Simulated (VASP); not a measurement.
# Nd3Si2I (P-3m1) in VASP: notebook

Runs on Nd3Si2I. Level: PBE. Tasks: single point.

Everything below comes from runs of VASP 6.6.1. Logs are shortened: lines on timing, memory, paths and dates and some standing lists are left out, and cuts for length are marked.

## Step 1: The cell of the first run

The structure is trigonal, space group P-3m1 (No. 164). Conventional cell: a = 4.312 Å, b = 4.312 Å, c = 11.233 Å, α = 90.00°, β = 90.00°, γ = 120.00°. Nd (site symmetry 3m) has 3 Si at 2.90 Å and 3 I at 3.42 Å within 3.8 Å. Within 4.4 Å of Nd (site symmetry -3m) lie 6 Si at 3.06 Å and 12 Nd at 4.11 to 4.31 Å. Si (site symmetry 3m) has 6 Nd at 2.90 to 3.06 Å within 3.8 Å. I (site symmetry -3m) has 6 Nd at 3.42 Å and 6 I at 4.31 Å and 6 Si at 4.58 Å within 4.6 Å.

The cell was built from a structure type or drawn by symmetry, and may not be a known phase.

## Step 2: Single point, PBE

The input, INCAR:

```
SYSTEM = Nd3Si2I
PREC = Accurate
ENCUT = 500
EDIFF = 1E-6
ISMEAR = 0
SIGMA = 0.1
LREAL = .FALSE.
LASPH = .TRUE.
NELM = 200
ALGO = Normal
ISIF = 2
LWAVE = .FALSE.
LCHARG = .TRUE.
GGA = PE
LELF = .TRUE.
LVHAR = .TRUE.
NBANDS = 33
GGA_COMPAT = .FALSE.
LMAXMIX = 6
```

The input, KPOINTS:

```
regular mesh
0
G
  12 12 4
  0 0 0
```

The input, POSCAR:

```
Nd3Si2I
1.0
    4.3120375403      0.0000000000      0.0000000000
   -2.1560187702      3.7343340520      0.0000000000
    0.0000000000      0.0000000000     11.2325278755
Nd Si I
3 2 1
Direct
    0.3333333333      0.6666666667      0.2089216187
    0.0000000000      0.0000000000      0.5000000000
    0.6666666667      0.3333333333      0.7910783813
    0.3333333333      0.6666666667      0.6579451084
    0.6666666667      0.3333333333      0.3420548916
    0.0000000000      0.0000000000      0.0000000000
```

Potentials or basis: VASP PAW PBE potentials, release 64 (Nd_3, Si, I), 4f in core.

On the command line:

```sh
$ cat potpaw_PBE.64/Nd_3/POTCAR potpaw_PBE.64/Si/POTCAR potpaw_PBE.64/I/POTCAR > POTCAR
$ mpirun -np 1 vasp_std > vasp.out
```

OUTCAR:

```text
SYSTEM = Nd3Si2I
   PREC = Accurate
   ENCUT = 500
   EDIFF = 1E-6
   ISMEAR = 0
   LREAL = .FALSE.
   LASPH = .TRUE.
   NELM = 200
   ISIF = 2
   GGA = PE

 ion  position               nearest neighbor table
   1  0.333  0.667  0.209-   5 2.90   5 2.90   5 2.90   6 3.42   6 3.42   6 3.42
   2  0.000  0.000  0.500-   4 3.06   5 3.06   5 3.06   4 3.06   5 3.06   4 3.06
   3  0.667  0.333  0.791-   4 2.90   4 2.90   4 2.90   6 3.42   6 3.42   6 3.42
   4  0.333  0.667  0.658-   3 2.90   3 2.90   3 2.90   2 3.06   2 3.06   2 3.06
   5  0.667  0.333  0.342-   1 2.90   1 2.90   1 2.90   2 3.06   2 3.06   2 3.06
   6  0.000  0.000  0.000-   1 3.42   3 3.42   3 3.42   1 3.42   3 3.42   1 3.42

  LATTYP: Found a hexagonal cell.
 ALAT       =     4.3120375403
 C/A-ratio  =     2.6049234893

  Lattice vectors:

 A1 = (   4.3120375403,   0.0000000000,   0.0000000000)
 A2 = (  -2.1560187702,   3.7343340520,   0.0000000000)
 A3 = (   0.0000000000,   0.0000000000,  11.2325278755)

Analysis of symmetry for initial positions (statically):
=====================================================================
 Subroutine PRICEL returns:
 Original cell was already a primitive cell.

 Routine SETGRP: Setting up the symmetry group for a
 hexagonal supercell.

 Subroutine GETGRP returns: Found 12 space group operations
 (whereof 12 operations were pure point group operations)
 out of a pool of 24 trial point group operations.

The static configuration has the point symmetry D_3d.

Analysis of symmetry for dynamics (positions and initial velocities):
=====================================================================
 Subroutine PRICEL returns:
 Original cell was already a primitive cell.

 Routine SETGRP: Setting up the symmetry group for a
 hexagonal supercell.

 Subroutine GETGRP returns: Found 12 space group operations
 (whereof 12 operations were pure point group operations)
 out of a pool of 24 trial point group operations.

The dynamic configuration has the point symmetry D_3d.

 Subroutine INISYM returns: Found 12 space group operations
 (whereof 12 operations are pure point group operations),
 and found     1 'primitive' translations

----------------------------------------------------------------------------------------

                                     Primitive cell

  volume of cell :     180.8728

  direct lattice vectors                    reciprocal lattice vectors
     4.312037540  0.000000000  0.000000000     0.231908927  0.133892682  0.000000000
    -2.156018770  3.734334052  0.000000000     0.000000000  0.267785363  0.000000000
     0.000000000  0.000000000 11.232527876     0.000000000  0.000000000  0.089027155

  length of vectors
     4.312037540  4.312037540 11.232527876     0.267785363  0.267785363  0.089027155

  position of ions in fractional coordinates (direct lattice)
     0.333333333  0.666666667  0.208921619
     0.000000000  0.000000000  0.500000000
     0.666666667  0.333333333  0.791078381
     0.333333333  0.666666667  0.657945108
     0.666666667  0.333333333  0.342054892
     0.000000000  0.000000000  0.000000000

  ion indices of the primitive-cell ions
   primitive index   ion index
                 1           1
                 2           2
                 3           3
                 4           4
                 5           5
                 6           6

----------------------------------------------------------------------------------------

 KPOINTS: regular mesh

Automatic generation of k-mesh.
 Grid dimensions read from file:
 generate k-points for:   12   12    4

 Generating k-lattice:

  Cartesian coordinates                     Fractional coordinates (reciprocal lattice)
     0.019325744  0.011157723  0.000000000     0.083333333 -0.000000000  0.000000000
     0.000000000  0.022315447  0.000000000     0.000000000  0.083333333  0.000000000
     0.000000000  0.000000000  0.022256789     0.000000000  0.000000000  0.250000000

  Length of vectors
     0.022315447  0.022315447  0.022256789

[... 49 lines left out ...]

 E-fermi :   4.2159     XC(G=0):  -9.4466

 val. band max:        4.2019737459   @ k =   0.0000   0.1667   0.2500
 cond. band min:       4.2242860203   @ k =   0.0000   0.0833   0.2500
 fundamental gap:      0.0223122744
 Fermi energy:         4.2158938432

 k-point     1 :       0.0000    0.0000    0.0000
  band No.  band energies     occupation
      1     -33.6672      2.00000
      2     -33.6665      2.00000
      3     -32.8281      2.00000
      4     -14.9759      2.00000
      5     -14.9345      2.00000
      6     -14.7096      2.00000
[... 25 lines left out ...]
     32       6.3922      0.00000
     33       7.1087      0.00000

 k-point     2 :       0.0833   -0.0000    0.0000
  band No.  band energies     occupation
      1     -33.6664      2.00000
      2     -33.6658      2.00000
      3     -32.8273      2.00000
      4     -14.9711      2.00000
      5     -14.9308      2.00000
      6     -14.7261      2.00000
[... 25 lines left out ...]
     32       6.7287      0.00000
     33       7.3032      0.00000

 k-point     3 :       0.1667    0.0000    0.0000
  band No.  band energies     occupation
      1     -33.6644      2.00000
      2     -33.6638      2.00000
      3     -32.8253      2.00000
      4     -14.9579      2.00000
      5     -14.9212      2.00000
      6     -14.7698      2.00000
[... 25 lines left out ...]
     32       7.1629      0.00000
     33       7.7042      0.00000

 k-point     4 :       0.2500   -0.0000    0.0000
  band No.  band energies     occupation
      1     -33.6615      2.00000
      2     -33.6611      2.00000
      3     -32.8226      2.00000
      4     -14.9400      2.00000
      5     -14.9089      2.00000
      6     -14.8275      2.00000
[... 673 lines left out ...]
     32       6.6250      0.00000
     33       7.2321      0.00000

 k-point    23 :       0.1667    0.0000    0.2500
  band No.  band energies     occupation
      1     -33.6643      2.00000
      2     -33.6638      2.00000
      3     -32.8253      2.00000
      4     -14.9645      2.00000
      5     -14.9133      2.00000
      6     -14.7712      2.00000
[... 25 lines left out ...]
     32       6.9675      0.00000
     33       7.7914      0.00000

 k-point    24 :       0.0000    0.1667    0.2500
  band No.  band energies     occupation
      1     -33.6643      2.00000
      2     -33.6638      2.00000
      3     -32.8253      2.00000
      4     -14.9651      2.00000
      5     -14.9131      2.00000
      6     -14.7717      2.00000
[... 25 lines left out ...]
     32       7.0519      0.00000
     33       7.3177      0.00000

 [... further k-points ...]

------------------------ aborting loop because EDIFF is reached ----------------------------------------

  FORCE on cell =-STRESS in cart. coord.  units (eV):
  Direction    XX          YY          ZZ          XY          YZ          ZX
  --------------------------------------------------------------------------------------
  -------------------------------------------------------------------------------------
  Total        0.1782988      0.1782988      0.1815227     -0.0000000      0.0000000     -0.0000000
  in kB        1.5793769      1.5793769      1.6079348     -0.0000000      0.0000000     -0.0000000
  external PRESSURE =       1.5888962 kB  Pullay stress =       0.0000000 kB

 VOLUME and BASIS-vectors are now :
 -----------------------------------------------------------------------------
  energy-cutoff  :      500.00
  volume of cell :      180.87
      direct lattice vectors                 reciprocal lattice vectors
     4.312037540  0.000000000  0.000000000     0.231908927  0.133892682  0.000000000
    -2.156018770  3.734334052  0.000000000     0.000000000  0.267785363  0.000000000
     0.000000000  0.000000000 11.232527876     0.000000000  0.000000000  0.089027155

 POSITION                                       TOTAL-FORCE (eV/Angst)
 -----------------------------------------------------------------------------------
     -0.00000      2.48956      2.34672         0.000000      0.000000     -0.005440
      0.00000      0.00000      5.61626        -0.000000      0.000000     -0.000000
      2.15602      1.24478      8.88581        -0.000000     -0.000000      0.005440
     -0.00000      2.48956      7.39039         0.000000     -0.000000      0.002454
      2.15602      1.24478      3.84214         0.000000      0.000000     -0.002454
      0.00000      0.00000      0.00000        -0.000000      0.000000     -0.000000
 -----------------------------------------------------------------------------------
    total drift:                               -0.000000     -0.000000      0.000000

  FREE ENERGIE OF THE ION-ELECTRON SYSTEM (eV)
  ---------------------------------------------------
  free  energy   TOTEN  =       -31.3963602733 eV

  energy  without entropy=      -31.3870043721  energy(sigma->0) =      -31.39168232
```

Wall time 3.1 min (1 thread of Intel Xeon 6975P-C (Granite Rapids), shared host); peak memory 0.51 GiB.

What came out:

```yaml
Free_energy: -31.3964 eV
Pressure: 0.2 GPa
Largest_force: 0.005 eV/Å
Band_gap_on_the_k_mesh: zero (bands 24 and 25 overlap by 0.21 eV)
```

Forces on the atoms (eV/Å):
```
Nd   0.000  0.000 -0.005
Nd   0.000  0.000  0.000
Nd   0.000  0.000  0.005
Si   0.000  0.000  0.002
Si   0.000  0.000 -0.002
I    0.000  0.000  0.000
```

Levels at points of the mesh, in eV from the Fermi level:
```
           k point  band 21  band 22  band 23  band 24  band 25  band 26  band 27  band 28
(0.00, 0.00, 0.00)    -0.88    -0.40     0.13     0.13     1.11     1.20     1.20     1.81
(0.50, 0.00, 0.00)    -0.88    -0.75    -0.63    -0.38     0.13     1.77     2.12     2.32
(0.00, 0.00, 0.50)    -0.67    -0.67    -0.25    -0.25     1.30     1.39     1.39     1.54
(0.50, 0.00, 0.50)    -0.86    -0.75    -0.63    -0.14    -0.08     1.32     1.84     3.36
```

Caveat: spin-orbit coupling is left out, which moves the levels of the heavy elements; the 4f electrons are frozen in the core, so they carry no moment and show no levels; the run has no spin polarisation. Spin polarisation is off, so any magnetic state and its effect on volume and gap are missing.

## Step 3: Single point, PBE

The input, INCAR:

```
PREC = Accurate
ENCUT = 500
EDIFF = 1E-6
ISMEAR = 0
SIGMA = 0.1
LREAL = F
LASPH = T
NELM = 200
ALGO = Normal
ISIF = 2
LWAVE = F
LCHARG = F
GGA = PE
NBANDS = 33
GGA_COMPAT = F
LMAXMIX = 6
```

The input, KPOINTS:

```
regular mesh
0
Gamma
  12 12 4
```

The input, POSCAR:

```
Nd3Si2I
1.0
    4.3114836616      0.0000000000      0.0000000000
   -2.1557418308      3.7338543790      0.0000000000
    0.0000000000      0.0000000000     11.2298464660
Nd Si I
3 2 1
Direct
    0.3333333333      0.6666666667      0.2088741200
    0.0000000000      0.0000000000      0.5000000000
    0.6666666667      0.3333333333      0.7911258800
    0.3333333333      0.6666666667      0.6579676222
    0.6666666667      0.3333333333      0.3420323778
    0.0000000000      0.0000000000      0.0000000000
```

Potentials or basis: VASP PAW PBE potentials, release 64 (Nd_3, Si, I), 4f in core.

On the command line:

```sh
$ cat potpaw_PBE.64/Nd_3/POTCAR potpaw_PBE.64/Si/POTCAR potpaw_PBE.64/I/POTCAR > POTCAR
$ mpirun -np 1 vasp_std > vasp.out
```

Run time: 2.9 min. Hardware: 1 thread of Intel Xeon 6975P-C (Granite Rapids), shared host; peak memory 0.51 GiB.

It converged, with:

```yaml
Free_energy: -31.3963 eV
Pressure: 0.2 GPa
Largest_force: 0.006 eV/Å
Band_gap_on_the_k_mesh: zero (bands 24 and 25 overlap by 0.21 eV)
```

Forces in eV/Å, atoms in the order of the input:
```
Nd   0.000  0.000 -0.006
Nd   0.000  0.000  0.000
Nd   0.000  0.000  0.006
Si   0.000  0.000  0.001
Si   0.000  0.000 -0.001
I    0.000  0.000  0.000
```

Levels at points of the mesh, in eV from the Fermi level:
```
           k point  band 21  band 22  band 23  band 24  band 25  band 26  band 27  band 28
(0.00, 0.00, 0.00)    -0.88    -0.40     0.14     0.14     1.10     1.20     1.20     1.81
(0.50, 0.00, 0.00)    -0.88    -0.76    -0.63    -0.38     0.13     1.77     2.12     2.32
(0.00, 0.00, 0.50)    -0.67    -0.67    -0.25    -0.25     1.30     1.39     1.39     1.54
(0.50, 0.00, 0.50)    -0.86    -0.75    -0.63    -0.14    -0.08     1.31     1.85     3.36
```

Caveat: spin-orbit coupling is left out, which moves the levels of the heavy elements; the 4f electrons are frozen in the core, so they carry no moment and show no levels; the run has no spin polarisation. Spin polarisation is off, so any magnetic state and its effect on volume and gap are missing.

## Step 4: Single point, PBE (31.05 Å³/atom)

This run uses another cell than the first one, of 31.05 Å³/atom.

The input, INCAR:

```
SYSTEM = Nd3Si2I
ALGO = Normal
EDIFF = 1E-6
ENCUT = 500
GGA = PE
GGA_COMPAT = .False.
ISIF = 2
ISMEAR = 0
LASPH = .True.
LCHARG = .False.
LMAXMIX = 6
LREAL = .False.
LWAVE = .False.
NBANDS = 33
NELM = 200
PREC = Accurate
SIGMA = 0.1
```

The input, KPOINTS:

```
k-points
0
Gamma
  12 12 4
  0 0 0
```

The input, POSCAR:

```
Nd3Si2I
1.0
    4.3511587104      0.0000000000      0.0000000000
   -2.1755793552      3.7682139791      0.0000000000
    0.0000000000      0.0000000000     11.3623966687
Nd Si I
3 2 1
Direct
    0.3333333333      0.6666666667      0.2117268647
    0.0000000000      0.0000000000      0.5000000000
    0.6666666667      0.3333333333      0.7882731353
    0.3333333333      0.6666666667      0.6576299202
    0.6666666667      0.3333333333      0.3423700798
    0.0000000000      0.0000000000      0.0000000000
```

On the command line:

```sh
$ cat potpaw_PBE.64/Nd_3/POTCAR potpaw_PBE.64/Si/POTCAR potpaw_PBE.64/I/POTCAR > POTCAR
$ mpirun -np 1 vasp_std > vasp.out
```

Run time: 3.3 min. Hardware: 1 thread of Intel Xeon 6975P-C (Granite Rapids), shared host; peak memory 0.52 GiB.

It converged, with:

* Free energy: -31.3813 eV
* Pressure: -1.0 GPa
* Largest force: 0.009 eV/Å
* Band gap on the k mesh: zero (bands 24 and 25 overlap by 0.17 eV)

Forces in eV/Å, atoms in the order of the input:
```
Nd   0.000  0.000 -0.009
Nd   0.000  0.000  0.000
Nd   0.000  0.000  0.009
Si   0.000  0.000 -0.003
Si   0.000  0.000  0.003
I    0.000  0.000  0.000
```

Levels at points of the mesh, in eV from the Fermi level:
```
           k point  band 21  band 22  band 23  band 24  band 25  band 26  band 27  band 28
(0.00, 0.00, 0.00)    -0.86    -0.41     0.09     0.09     1.19     1.23     1.23     1.78
(0.50, 0.00, 0.00)    -0.82    -0.73    -0.63    -0.30     0.11     1.72     2.14     2.30
(0.00, 0.00, 0.50)    -0.67    -0.67    -0.24    -0.24     1.33     1.38     1.38     1.58
(0.50, 0.00, 0.50)    -0.82    -0.70    -0.62    -0.10    -0.08     1.38     1.76     3.28
```

Caveat: spin-orbit coupling is left out, which moves the levels of the heavy elements; the 4f electrons are frozen in the core, so they carry no moment and show no levels; the run has no spin polarisation. Spin polarisation is off, so any magnetic state and its effect on volume and gap are missing.

## Step 5: Single point, PBE (31.95 Å³/atom)

This run uses another cell than the first one, of 31.95 Å³/atom.

The input, INCAR:

```
PREC = Accurate ; ENCUT = 500
EDIFF = 1E-6 ; ISMEAR = 0
SIGMA = 0.1 ; LREAL = False
LASPH = True ; NELM = 200
ALGO = Normal ; ISIF = 2
LWAVE = False ; LCHARG = False
GGA = PE ; NBANDS = 33
GGA_COMPAT = False ; LMAXMIX = 6
```

The input, KPOINTS:

```
Automatic mesh
0
Gamma
  12 12 4
```

The input, POSCAR:

```
Nd3Si2I
1.0
    4.3899150115      0.0000000000      0.0000000000
   -2.1949575057      3.8017779204      0.0000000000
    0.0000000000      0.0000000000     11.4877826946
Nd Si I
3 2 1
Direct
    0.3333333333      0.6666666667      0.2144452520
    0.0000000000      0.0000000000      0.5000000000
    0.6666666667      0.3333333333      0.7855547480
    0.3333333333      0.6666666667      0.6573035426
    0.6666666667      0.3333333333      0.3426964574
    0.0000000000      0.0000000000      0.0000000000
```

On the command line:

```sh
$ cat potpaw_PBE.64/Nd_3/POTCAR potpaw_PBE.64/Si/POTCAR potpaw_PBE.64/I/POTCAR > POTCAR
$ mpirun -np 1 vasp_std > vasp.out
```

Run time: 3.4 min. Hardware: 1 thread of Intel Xeon 6975P-C (Granite Rapids), shared host; peak memory 0.54 GiB.

Results (log left out):

```
Free energy            : -31.3298 eV
Pressure               : -2.0 GPa
Largest force          : 0.009 eV/Å
Band gap on the k mesh : zero (bands 24 and 25 overlap by 0.12 eV)
```

Forces on the atoms (eV/Å):
```
Nd   0.000  0.000 -0.006
Nd   0.000  0.000  0.000
Nd   0.000  0.000  0.006
Si   0.000  0.000 -0.009
Si   0.000  0.000  0.009
I    0.000  0.000  0.000
```

Stress tensor (GPa, compression positive):
```
-2.04  0.00  0.00
 0.00 -2.04  0.00
 0.00  0.00 -1.93
```

Levels at points of the mesh, in eV from the Fermi level:
```
           k point  band 20  band 21  band 22  band 23  band 24  band 25  band 26  band 27  band 28  band 29
(0.00, 0.00, 0.00)    -0.84    -0.84    -0.41     0.06     0.06     1.24     1.24     1.27     1.76     1.97
(0.50, 0.00, 0.00)    -1.14    -0.76    -0.71    -0.62    -0.23     0.08     1.67     2.15     2.29     2.67
(0.00, 0.00, 0.50)    -0.92    -0.68    -0.68    -0.24    -0.24     1.35     1.37     1.37     1.61     1.79
(0.50, 0.00, 0.50)    -1.45    -0.79    -0.67    -0.61    -0.08    -0.06     1.45     1.69     3.20     3.21
```

Caveat: spin-orbit coupling is left out, which moves the levels of the heavy elements; the 4f electrons are frozen in the core, so they carry no moment and show no levels; the run has no spin polarisation.

## Step 6: Overview

```csv
cell,gap on the mesh (eV),pressure (GPa),largest force (eV/Å)
"a = 4.312, b = 4.312, c = 11.233 Å, angles 90.0, 90.0, 120.0°, 6 atoms, atomic positions A",none,0.2,0.01
"a = 4.311, b = 4.311, c = 11.230 Å, angles 90.0, 90.0, 120.0°, 6 atoms, atomic positions A",none,0.2,0.01
"a = 4.351, b = 4.351, c = 11.362 Å, angles 90.0, 90.0, 120.0°, 6 atoms, atomic positions B",none,-1.0,0.01
"a = 4.390, b = 4.390, c = 11.488 Å, angles 90.0, 90.0, 120.0°, 6 atoms, atomic positions C",none,-2.0,0.01
```

Alike in all rows: task single point; level PBE; potentials or basis VASP PAW PBE potentials, release 64 (Nd_3, Si, I), 4f in core; no spin polarisation; k mesh 12 × 12 × 4; cutoff (eV) 500; smearing gaussian 0.1 eV.

Caveats: spin-orbit coupling is left out, which moves the levels of the heavy elements; the 4f electrons are frozen in the core, so they carry no moment and show no levels; the run has no spin polarisation.

Total energies depend on the potentials used, so only differences within one code and one set of settings carry meaning.
